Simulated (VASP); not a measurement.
# Cd27S26 (a cell with a defect) in VASP: single point with PBE

Aim: the single point of Cd27S26 (a cell with a defect) with PBE.

All numbers are computed with VASP 6.6.1; they aren't measurements. Logs are shortened: lines on timing, memory, paths and dates and some standing lists are left out, and cuts for length are marked.

### Step 1. The cell of the first run

The cell holds a defect, 53 atoms: a = 12.374 Å, b = 12.374 Å, c = 12.374 Å, α = 60.00°, β = 60.00°, γ = 60.00°.

### Step 2. Single point, PBE (atoms taken out, then relaxed in part)

Contents of INCAR:

```
SYSTEM = Cd27S26
PREC = Accurate
ENCUT = 520
EDIFF = 1E-6
ISMEAR = -1
SIGMA = 0.01
LREAL = Auto
LASPH = .True.
NELM = 60
ALGO = Normal
ISIF = 2
LWAVE = .False.
LCHARG = .False.
GGA = PE
NELECT = 478.0
NBANDS = 272
LUSENCCL = .False.
```

Contents of KPOINTS:

```
Automatic mesh
0
Gamma
  2 2 2
  0 0 0
```

Contents of POSCAR:

```
Cd27S26
1.0
    0.0000000000      8.7495000000      8.7495000000
    8.7495000000      0.0000000000      8.7495000000
    8.7495000000      8.7495000000      0.0000000000
Cd S
27 26
Direct
   -0.0175508808     -0.0175508808     -0.0175508808
   -0.0175508808     -0.0175508808      0.3859859757
    0.0008648387      0.0008648387      0.6658018280
   -0.0175508808      0.3859859757     -0.0175508808
   -0.0046244054      0.3366684073      0.3366684073
   -0.0046244054      0.3366684073      0.6646209241
    0.0008648387      0.6658018280      0.0008648387
   -0.0046244054      0.6646209241      0.3366684073
    0.0008648387      0.6658018280      0.6658018280
    0.3859859757     -0.0175508808     -0.0175508808
    0.3366684073     -0.0046244054      0.3366684073
    0.3366684073     -0.0046244054      0.6646209241
    0.3366684073      0.3366684073     -0.0046244054
    0.3333333333      0.3333333333      0.3333333333
    0.3366684073      0.3366684073      0.6646209241
    0.3366684073      0.6646209241     -0.0046244054
    0.3366684073      0.6646209241      0.3366684073
    0.3317001862      0.6672110491      0.6672110491
    0.6658018280      0.0008648387      0.0008648387
    0.6646209241     -0.0046244054      0.3366684073
    0.6658018280      0.0008648387      0.6658018280
    0.6646209241      0.3366684073     -0.0046244054
    0.6646209241      0.3366684073      0.3366684073
    0.6672110491      0.3317001862      0.6672110491
    0.6658018280      0.6658018280      0.0008648387
    0.6672110491      0.6672110491      0.3317001862
    0.6672110491      0.6672110491      0.6672110491
    0.0863752033      0.0863752033      0.4141510693
    0.0863752033      0.0863752033      0.7464318575
    0.0863752033      0.4141510693      0.0863752033
    0.0843343748      0.4163329862      0.4163329862
    0.0863752033      0.4141510693      0.7464318575
    0.0863752033      0.7464318575      0.0863752033
    0.0863752033      0.7464318575      0.4141510693
    0.0820309852      0.7504341161      0.7504341161
    0.4141510693      0.0863752033      0.0863752033
    0.4163329862      0.0843343748      0.4163329862
    0.4141510693      0.0863752033      0.7464318575
    0.4163329862      0.4163329862      0.0843343748
    0.4163329862      0.4163329862      0.4163329862
    0.4179607194      0.4179607194      0.7487059473
    0.4141510693      0.7464318575      0.0863752033
    0.4179607194      0.7487059473      0.4179607194
    0.4179607194      0.7487059473      0.7487059473
    0.7464318575      0.0863752033      0.0863752033
    0.7464318575      0.0863752033      0.4141510693
    0.7504341161      0.0820309852      0.7504341161
    0.7464318575      0.4141510693      0.0863752033
    0.7487059473      0.4179607194      0.4179607194
    0.7487059473      0.4179607194      0.7487059473
    0.7504341161      0.7504341161      0.0820309852
    0.7487059473      0.7487059473      0.4179607194
    0.7504341161      0.7504341161      0.7504341161
```

Potentials or basis: VASP PAW PBE potentials, release 64 (Cd, S).

The run is started by

```bash
cat potpaw_PBE.64/Cd/POTCAR potpaw_PBE.64/S/POTCAR > POTCAR
mpirun -np 1 vasp_std > vasp.out
```

OUTCAR:

```text
SYSTEM = Cd27S26
   PREC = Accurate
   ENCUT = 520
   EDIFF = 1E-6
   ISMEAR = -1
   LREAL = Auto
   LASPH = .True.
   NELM = 60
   ISIF = 2
   GGA = PE
   NELECT = 478.0

 ion  position               nearest neighbor table
   1  0.982  0.982  0.982-  29 2.45  33 2.45  45 2.45   3 3.70   7 3.70  19 3.70
   2  0.982  0.982  0.386-  34 2.45  46 2.45  28 2.45  21 3.70   9 3.70   3 3.70
   3  0.001  0.001  0.666-  35 2.53  47 2.53  28 2.54  29 2.54   1 3.70   2 3.70
   4  0.982  0.386  0.982-  32 2.45  48 2.45  30 2.45  25 3.70   9 3.70   7 3.70
   5  0.995  0.337  0.337-  49 2.49  31 2.51  28 2.53  30 2.53
   6  0.995  0.337  0.665-  50 2.49  31 2.51  29 2.53  32 2.53
   7  0.001  0.666  0.001-  35 2.53  51 2.53  30 2.54  33 2.54   1 3.70   4 3.70
   8  0.995  0.665  0.337-  52 2.49  31 2.51  33 2.53  34 2.53
   9  0.001  0.666  0.666-  53 2.53  35 2.53  32 2.54  34 2.54   2 3.70   4 3.70
  10  0.386  0.982  0.982-  38 2.45  42 2.45  36 2.45  25 3.70  21 3.70  19 3.70
  11  0.337  0.995  0.337-  43 2.49  37 2.51  28 2.53  36 2.53
  12  0.337  0.995  0.665-  44 2.49  37 2.51  29 2.53  38 2.53
  13  0.337  0.337  0.995-  41 2.49  39 2.51  30 2.53  36 2.53
  14  0.333  0.333  0.333-  31 2.52  37 2.52  39 2.52  40 2.52
  15  0.337  0.337  0.665-  41 2.49  40 2.51  32 2.53  38 2.53
  16  0.337  0.665  0.995-  44 2.49  39 2.51  33 2.53  42 2.53
  17  0.337  0.665  0.337-  43 2.49  40 2.51  42 2.53  34 2.53
  18  0.332  0.667  0.667-  44 2.52  43 2.52  41 2.52  35 2.52
  19  0.666  0.001  0.001-  47 2.53  51 2.53  36 2.54  45 2.54   1 3.70  10 3.70
  20  0.665  0.995  0.337-  52 2.49  37 2.51  45 2.53  46 2.53
  21  0.666  0.001  0.666-  53 2.53  47 2.53  38 2.54  46 2.54   2 3.70  10 3.70
  22  0.665  0.337  0.995-  50 2.49  39 2.51  45 2.53  48 2.53
[... 29 lines left out ...]
  52  0.749  0.749  0.418-   8 2.49  20 2.49  26 2.52  27 2.52
  53  0.750  0.750  0.750-  27 2.52  21 2.53  25 2.53   9 2.53

  LATTYP: Found a face centered cubic cell.
 ALAT       =    17.4990000000

  Lattice vectors:

 A1 = (   0.0000000000,   8.7495000000,   8.7495000000)
 A2 = (   8.7495000000,   0.0000000000,   8.7495000000)
 A3 = (   8.7495000000,   8.7495000000,   0.0000000000)

Analysis of symmetry for initial positions (statically):
=====================================================================
 Subroutine PRICEL returns:
 Original cell was already a primitive cell.

 Routine SETGRP: Setting up the symmetry group for a
 face centered cubic supercell.

 Subroutine GETGRP returns: Found 24 space group operations
 (whereof  6 operations were pure point group operations)
 out of a pool of 48 trial point group operations.

The static configuration has the point symmetry C_3v.
 The point group associated with its full space group is T_d .

Analysis of symmetry for dynamics (positions and initial velocities):
=====================================================================
 Subroutine PRICEL returns:
 Original cell was already a primitive cell.

 Routine SETGRP: Setting up the symmetry group for a
 face centered cubic supercell.

 Subroutine GETGRP returns: Found 24 space group operations
 (whereof  6 operations were pure point group operations)
 out of a pool of 48 trial point group operations.

The dynamic configuration has the point symmetry C_3v.
 The point group associated with its full space group is T_d .

 Subroutine INISYM returns: Found 24 space group operations
 (whereof  6 operations are pure point group operations),
 and found     1 'primitive' translations

----------------------------------------------------------------------------------------

                                     Primitive cell

  volume of cell :    1339.6141

  direct lattice vectors                    reciprocal lattice vectors
     0.000000000  8.749500000  8.749500000    -0.057146123  0.057146123  0.057146123
     8.749500000  0.000000000  8.749500000     0.057146123 -0.057146123  0.057146123
     8.749500000  8.749500000  0.000000000     0.057146123  0.057146123 -0.057146123

  length of vectors
    12.373661564 12.373661564 12.373661564     0.098979988  0.098979988  0.098979988

  position of ions in fractional coordinates (direct lattice)
     0.982449119  0.982449119  0.982449119
     0.982449119  0.982449119  0.385985976
     0.000864839  0.000864839  0.665801828
     0.982449119  0.385985976  0.982449119
     0.995375595  0.336668407  0.336668407
     0.995375595  0.336668407  0.664620924
[... 45 lines left out ...]
     0.748705947  0.748705947  0.417960719
     0.750434116  0.750434116  0.750434116

  ion indices of the primitive-cell ions
   primitive index   ion index
                 1           1
                 2           2
                 3           3
                 4           4
                 5           5
                 6           6
[... 45 lines left out ...]
                52          52
                53          53

----------------------------------------------------------------------------------------

 KPOINTS: Automatic mesh

Automatic generation of k-mesh.
 Grid dimensions read from file:
 generate k-points for:    2    2    2

 Generating k-lattice:

  Cartesian coordinates                     Fractional coordinates (reciprocal lattice)
    -0.028573061  0.028573061  0.028573061     0.500000000  0.000000000  0.000000000
     0.028573061 -0.028573061  0.028573061     0.000000000  0.500000000  0.000000000
     0.028573061  0.028573061 -0.028573061     0.000000000  0.000000000  0.500000000

  Length of vectors
     0.049489994  0.049489994  0.049489994

  Shift w.r.t. Gamma in fractional coordinates (k-lattice)
     0.000000000  0.000000000  0.000000000

 Subroutine IBZKPT returns following result:
 ===========================================

 Found      3 irreducible k-points:

 Following reciprocal coordinates:
            Coordinates               Weight
  0.000000  0.000000  0.000000      1.000000
  0.500000  0.000000  0.000000      4.000000
  0.500000  0.500000  0.000000      3.000000
   k-points           NKPTS =      3   k-points in BZ     NKDIM =      3   number of bands    NBANDS=    272
   number of dos      NEDOS =    301   number of ions     NIONS =     53
   total plane-waves  NPLWV = 884736
   dimension x,y,z NGX =    96 NGY =   96 NGZ =   96
   dimension x,y,z NGXF=   192 NGYF=  192 NGZF=  192
   ions per type =              27  26
   NGX,Y,Z   is equivalent  to a cutoff of  12.90, 12.90, 12.90 a.u.
   NGXF,Y,Z  is equivalent  to a cutoff of  25.80, 25.80, 25.80 a.u.
 SYSTEM =  Cd27S26
   PREC   = accura    normal or accurate (medium, high low for compatibility)
   ISTART =      0    job   : 0-new  1-cont  2-samecut
   ICHARG =      2    charge: 1-file 2-atom 10-const
   ISPIN  =      1    spin polarized calculation?
   LNONCOLLINEAR =      F non collinear calculations
   LSORBIT =      F    spin-orbit coupling
   LASPH  =      T    aspherical Exc in radial PAW
   ENCUT  =  520.0 eV  38.22 Ry    6.18 a.u.  23.01 23.01 23.01*2*pi/ulx,y,z
   NELM   =     60;   NELMIN=  2; NELMDL= -5     # of ELM steps
   EDIFF  = 0.1E-05   stopping-criterion for ELM
   LREAL  =      T    real-space projection
   EDIFFG = 0.1E-04   stopping-criterion for IOM
   NSW    =      0    number of steps for IOM
   IBRION =     -1    ionic relax: 0-MD 1-quasi-New 2-CG
   NFREE  =      0    steps in history (QN), initial steepest desc. (CG)
   ISIF   =      2    stress and relaxation
   ISYM   =      2    0-nonsym 1-usesym 2-fastsym
   POTIM  = 0.5000    time-step for ionic-motion
   TEBEG  =    0.0;   TEEND  =   0.0 temperature during run
   PSTRESS=    0.0 pullay stress
   NELECT =     478.0000    total number of electrons
   NUPDOWN=      -1.0000    fix difference up-down
   EMIN   =  10.00;   EMAX   =-10.00  energy-range for DOS
   EFERMI =   0.00;   METHOD = LEGACY
   ISMEAR =    -1;   SIGMA  =   0.01  broadening in eV -4-tet -1-fermi 0-gaus
   EFERMI_NEDOS =   21; number of points for ismear=-14 and -15
   IALGO  =     38    algorithm
   IMIX   =      4    mixing-type and parameters
     AMIX     =   0.40;   BMIX     =  1.00
     AMIX_MAG =   1.60;   BMIX_MAG =  1.00
  volume/ion in A,a.u.               =      25.28       170.57
  Fermi-wavevector in a.u.,A,eV,Ry     =   1.161157  2.194268 18.344535  1.348285
  Thomas-Fermi vector in A             =   2.297732
   LORBIT       =      0    0 simple, 1 ext, 2 COOP (PROOUT), +10 PAW based schemes
   GGA     = PE    functional components
   LHFCALC =     F    Hartree Fock is set to
   AEXX    =    0.0000 exact exchange contribution
   IVDW    =     0    specifies the selected vdW correction
   LEPSILON=     F    determine dielectric tensor
   LRPA    =     F    only Hartree local field effects (RPA)
 non-spin polarized calculation
  energy-cutoff  :      520.00
  volume of cell :     1339.61
 maximum number of plane-waves:     36136
 NGX is ok and might be reduce to    96

 number of electron     478.0000006 magnetization

 Free energy of the ion-electron system (eV)
  ---------------------------------------------------
  ext. energy  EPLUGINS =         0.00000000
  ---------------------------------------------------
  free energy    TOTEN  =      -162.95274205 eV

  energy without entropy =     -162.95274205  energy(sigma->0) =     -162.95274205

 E-fermi :   1.4178     XC(G=0):  -8.9926

 val. band max:        1.1735514577   @ k =   0.0000   0.0000   0.0000
 cond. band min:       2.2591265887   @ k =   0.0000   0.0000   0.0000
 fundamental gap:      1.0855751310
 Fermi energy:         1.4178477881

 k-point     1 :       0.0000    0.0000    0.0000
  band No.  band energies     occupation
      1     -11.2373      2.00000
      2     -10.9925      2.00000
      3     -10.9925      2.00000
      4     -10.9925      2.00000
      5     -10.9636      2.00000
      6     -10.9636      2.00000
[... 751 lines left out ...]
    250       4.9721      0.00000
    251       5.0824      0.00000
 [bands above 251 left out]

------------------------ aborting loop because EDIFF is reached ----------------------------------------

  FORCE on cell =-STRESS in cart. coord.  units (eV):
  Direction    XX          YY          ZZ          XY          YZ          ZX
  --------------------------------------------------------------------------------------
  -------------------------------------------------------------------------------------
  Total       17.5865564     17.5865564     17.5865564      0.0000000      0.0000000     -0.0000000
  in kB       21.0335069     21.0335069     21.0335069      0.0000000      0.0000000     -0.0000000
  external PRESSURE =      21.0335069 kB  Pullay stress =       0.0000000 kB

 VOLUME and BASIS-vectors are now :
 -----------------------------------------------------------------------------
  energy-cutoff  :      520.00
  volume of cell :     1339.61
      direct lattice vectors                 reciprocal lattice vectors
     0.000000000  8.749500000  8.749500000    -0.057146123  0.057146123  0.057146123
     8.749500000  0.000000000  8.749500000     0.057146123 -0.057146123  0.057146123
     8.749500000  8.749500000  0.000000000     0.057146123  0.057146123 -0.057146123

 POSITION                                       TOTAL-FORCE (eV/Angst)
 -----------------------------------------------------------------------------------
     17.19188     17.19188     17.19188         0.009188      0.009188      0.009188
     11.97312     11.97312     17.19188        -0.009188     -0.009188      0.009188
      5.83300      5.83300      0.01513        -0.000000     -0.000000      0.000113
     11.97312     17.19188     11.97312        -0.009188      0.009188     -0.009188
      5.89136     11.65472     11.65472         0.000619     -0.000675     -0.000675
      8.76078     14.52414     11.65472         0.000675     -0.000619     -0.000675
[... 45 lines left out ...]
     10.20775     10.20775     13.10161        -0.000000     -0.000000     -0.005250
     13.13185     13.13185     13.13185         0.000097      0.000097      0.000097
 -----------------------------------------------------------------------------------
    total drift:                               -0.000008     -0.000008     -0.000008

  FREE ENERGIE OF THE ION-ELECTRON SYSTEM (eV)
  ---------------------------------------------------
  free  energy   TOTEN  =      -162.9527420533 eV

  energy  without entropy=     -162.9527420533  energy(sigma->0) =     -162.95274205
```

Wall time 2.4 min (1 × NVIDIA H100 80GB with 1 thread of Intel Xeon 8481C, shared host); peak memory 2.3 GiB.

What came out:

| Quantity | Value |
| --- | --- |
| Free energy | -162.9527 eV |
| Largest force | 0.020 eV/Å |

Forces in eV/Å, atoms in the order of the input:
```
Cd   0.009  0.009  0.009
Cd  -0.009 -0.009  0.009
Cd   0.000  0.000  0.000
Cd  -0.009  0.009 -0.009
Cd   0.001 -0.001 -0.001
Cd   0.001 -0.001 -0.001
Cd   0.000  0.000  0.000
Cd   0.001 -0.001 -0.001
Cd   0.000  0.000  0.000
Cd   0.009 -0.009 -0.009
Cd  -0.001  0.001 -0.001
Cd  -0.001  0.001 -0.001
Cd  -0.001 -0.001  0.001
Cd   0.000  0.000  0.000
Cd   0.001  0.001  0.001
Cd  -0.001 -0.001  0.001
Cd   0.001  0.001  0.001
Cd   0.001 -0.001 -0.001
Cd   0.000  0.000  0.000
Cd  -0.001  0.001 -0.001
Cd   0.000  0.000  0.000
Cd  -0.001 -0.001  0.001
Cd   0.001  0.001  0.001
Cd  -0.001  0.001 -0.001
Cd   0.000  0.000  0.000
Cd  -0.001 -0.001  0.001
Cd   0.001  0.001  0.001
S    0.005  0.005  0.019
S   -0.005 -0.005  0.019
S    0.005  0.019  0.005
S   -0.002  0.002  0.002
S   -0.019 -0.005  0.005
S   -0.005  0.019 -0.005
S   -0.019  0.005 -0.005
S    0.000  0.000  0.000
S    0.019  0.005  0.005
S    0.002 -0.002  0.002
S   -0.005 -0.019  0.005
S    0.002  0.002 -0.002
S   -0.002 -0.002 -0.002
S    0.000  0.000  0.005
S   -0.005  0.005 -0.019
S    0.000  0.005  0.000
S   -0.005  0.000  0.000
S    0.019 -0.005 -0.005
S    0.005 -0.019 -0.005
S    0.000  0.000  0.000
S    0.005 -0.005 -0.019
S    0.005  0.000  0.000
S    0.000 -0.005  0.000
S    0.000  0.000  0.000
S    0.000  0.000 -0.005
S    0.000  0.000  0.000
```

Levels at points of the mesh, in eV from the Fermi level:
```csv
k point,band 237,band 238,band 239,band 240,band 241,band 242
"(0.00, 0.00, 0.00)",-0.24,-0.24,-0.24,0.84,2.14,2.60
"(0.50, 0.00, 0.00)",-0.53,-0.39,-0.39,1.89,1.97,2.54
"(0.50, 0.50, 0.00)",-0.57,-0.57,-0.52,2.26,2.31,2.76
```

Caveat: the cell carries a net charge on a neutralising background, which shifts energy and pressure; the cell differs from its parent crystal (atoms taken out, then relaxed in part); the cell is charged against a uniform background, so pressure and absolute levels hang on convention.
